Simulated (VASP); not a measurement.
Here is a VASP 6.6.1 calculation.

The input POSCAR:

```
Mg
1.0
    3.1720232900      0.0000000000      0.0000000000
   -1.5860116400      2.7470527500      0.0000000000
    0.0000000000      0.0000000000      5.1412049000
Mg
2
Direct
    0.3333333300      0.6666666700      0.2500000000
    0.6666666700      0.3333333300      0.7500000000
```

File INCAR.step1:

```
SYSTEM = Mg
  PREC = Accurate
  ENCUT = 660
  ISMEAR = 0
  SIGMA = 0.1
  LREAL = .FALSE.
  LASPH = .TRUE.
  NELM = 120
  NBANDS = 9
  GGA = PE
  ALGO = Normal
  EDIFF = 1E-5
  LWAVE = .TRUE.
  LCHARG = .FALSE.
  GGA_COMPAT = .FALSE.
```

The input INCAR.step2:

```
SYSTEM = Mg
  PREC = Accurate
  ENCUT = 660
  EDIFF = 1E-6
  ISMEAR = 0
  SIGMA = 0.1
  LREAL = .FALSE.
  LASPH = .TRUE.
  NELM = 120
  ALGO = Normal
  ISIF = 2
  LWAVE = .FALSE.
  LCHARG = .TRUE.
  METAGGA = R2SCAN
  LMIXTAU = .TRUE.
  LELF = .TRUE.
  LVHAR = .TRUE.
  NBANDS = 9
  ISTART = 1
  GGA_COMPAT = .FALSE.
```

KPOINTS

```
Automatic mesh
0
G
  6 6 4
  0 0 0
```

Potentials or basis: VASP PAW PBE potentials, release 64 (Mg).

The run is started by

```sh
$ cat potpaw_PBE.64/Mg/POTCAR > POTCAR
$ cp INCAR.step1 INCAR
$ mpirun -np 1 vasp_std > vasp.out
$ cp INCAR.step2 INCAR
$ mpirun -np 1 vasp_std > vasp.out
```

Problem. Estimate the band gap on the k mesh.

Solution. Zero (bands 2 and 3 overlap by 1.42 eV).

Problem. Estimate the pressure.

Solution. 0.2 GPa.

Stress tensor (GPa, compression positive):
```
-0.17  0.00  0.00
 0.00 -0.17  0.00
 0.00  0.00  0.87
```

Caveat: the k points lie up to 0.38 Å⁻¹ apart, too coarse for converged energies and pressures of a metal; the PAW data sets were made with another functional, which shifts forces and pressure a little.

Timing: the r2SCAN single point behind this (2 atoms in its input) took 56 s (wall time) on one MPI rank of Intel Xeon 8481C. The host was shared with other jobs, which can slow a run.
